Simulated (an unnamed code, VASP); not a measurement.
Given: the input of a run of VASP 6.6.1 on Ta2S.

The input INCAR:

```
ALGO = Normal
EDIFF = 1E-6
EDIFFG = -0.01
ENCUT = 600
GGA_COMPAT = False
IBRION = 2
ISIF = 3
ISMEAR = -1
LASPH = True
LCHARG = False
LMAXMIX = 4
LORBIT = 11
LREAL = False
LSORBIT = True
LWAVE = False
MAGMOM = 0 0 0 0 0 0 0 0 0
NELM = 100
NSW = 40
PREC = Accurate
SIGMA = 0.05
```

File KPOINTS:

```
k-points
0
Gamma
  7 7 3
```

Contents of POSCAR:

```
Ta2S
1.0
    2.8048100000      0.0000000000      0.0000000000
    0.0000000000      2.8048100000      0.0000000000
    0.0000000000      0.0000000000      7.5337200000
Ta S
2 1
Direct
    0.5000000000      0.5000000000      0.1859300000
    0.5000000000      0.5000000000      0.8140700000
    0.5000000000      0.5000000000      0.5000000000
```

Potentials or basis: VASP PAW LDA potentials, release 64 (Ta_pv, S).

Launch:

```console
$ cat potpaw_LDA.64/Ta_pv/POTCAR potpaw_LDA.64/S/POTCAR > POTCAR
$ mpirun -np 1 vasp_ncl > vasp.out
```

Task: Set up the same calculation for the unnamed code. Potentials there: unnamed-code PAW.

Result: As run (the cutoff follows the program's own potentials):

The input input.yaml:

```yaml
crystal:
  lattice:
    - [2.80481, 0.0, 0.0]
    - [0.0, 2.80481, 0.0]
    - [0.0, 0.0, 7.53372]
  atoms:
    - { symbol: Ta, position: [0.5, 0.5, 0.18593] }
    - { symbol: Ta, position: [0.5, 0.5, 0.81407] }
    - { symbol: S, position: [0.5, 0.5, 0.5] }
hamiltonian:
  xc: lda
  pseudopotentials: { kind: paw_fr }
magnetization:
  noncollinear: true
  spin_orbit: true
kpoints:
  mp_grid: { grid: [7, 7, 3] }
scf:
  occupations: { method: fermi_dirac, width: 0.05 }
output:
  forces: true
  stress: true
  eigenvalues: true
relax:
  f_tol: 0.01
  max_steps: 40
  cell: { stress_tol: 0.05 }
```

Potentials or basis: unnamed-code PAW.

Run with:

```sh
$ dft run input.yaml --threads 2 --pin off --max-ram 5632MiB --backend cpu --events-out ev --progress --plain --runs-dir out
```

Both were run:

|  | VASP | unnamed code | unnamed code less VASP |
| --- | --- | --- | --- |
| relaxed volume (Å³/atom) | 18.42 | 18.37 | -0.054 |
| relaxed length of the cell vector where the two differ most (Å) | 7.422 | 7.412 | -0.0106 |

LDA's correlation is that of Perdew and Zunger in VASP and of Perdew and Wang (1992) in the unnamed code. VASP's potentials hold 28 valence electrons a cell and the unnamed code's 32, so a difference there can come from the potentials and not from the codes.

Noted on the unnamed code's run: the plane-wave basis is chosen anew once the cell has moved, so the energies of steps on either side of that aren't comparable.

Run times:

- unnamed code: 26 s of wall time on 2 threads of an Arm Neoverse V2, started by `dft run input.yaml --threads 2 --pin off --max-ram 5632MiB --backend cpu --events-out ev --progress --plain --runs-dir out`.

Each run was timed once on a host shared with other jobs, which can slow it. The unnamed code's time covers its whole relaxation, of 7 steps. The unnamed code was a development build. These times show the scale of the cost.
